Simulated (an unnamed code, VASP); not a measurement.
## Ti2C in VASP and in the unnamed code

```
CELL_PARAMETERS angstrom
1.53036 0.88355 4.78146
-1.53036 0.88355 4.78146
0.00000 -1.76710 4.78146
ATOMIC_POSITIONS crystal
Ti 0.75450 0.75450 0.75450
Ti 0.24550 0.24550 0.24550
C 0.50000 0.50000 0.50000
```

Change from the starting cell: volume scaled by 0.98.

Alike in both runs: task single point; functional PBEsol; k mesh 10 × 10 × 10; occupations fermi-dirac, width 0.05 eV; no spin polarisation.

```csv
,VASP,unnamed code
version,VASP 6.6.1,unnamed code
potentials or method,"VASP PAW PBE potentials, release 64 (Ti_sv, C), cutoff 520 eV","all-electron LAPW, scalar-relativistic"
```

```tsv
	VASP	unnamed code	unnamed code less VASP
gap on the k mesh at the Fermi level (eV)	none	none	-
pressure (GPa)	-0.8	-0.9	-0.16
traceless stress, the component that is largest in VASP (GPa)	0.32	0.35	+0.025
rms of the force components (eV/Å)	0.027	0.016	-0.0116
```

VASP's potentials were made for PBE, not for PBEsol. Atom by atom the forces differ by 0.012 eV/Å (rms over components). A gap of «none» marks a metal or a gap that the smearing closes. The unnamed code ran all-electron here, and VASP with PAW potentials.

Run times:

- unnamed code: 19 s of wall time on 2 threads of an Intel Xeon Platinum 8259CL (Skylake/Cascade Lake), started by `dft run input.yaml --threads 2 --pin off --max-ram 8192MiB --backend cpu --events-out ev --progress --plain --runs-dir out`.

Each time is that of a single run on a host shared with other jobs, which can slow it. A time includes anything else that the run computed. The unnamed code was a development build.
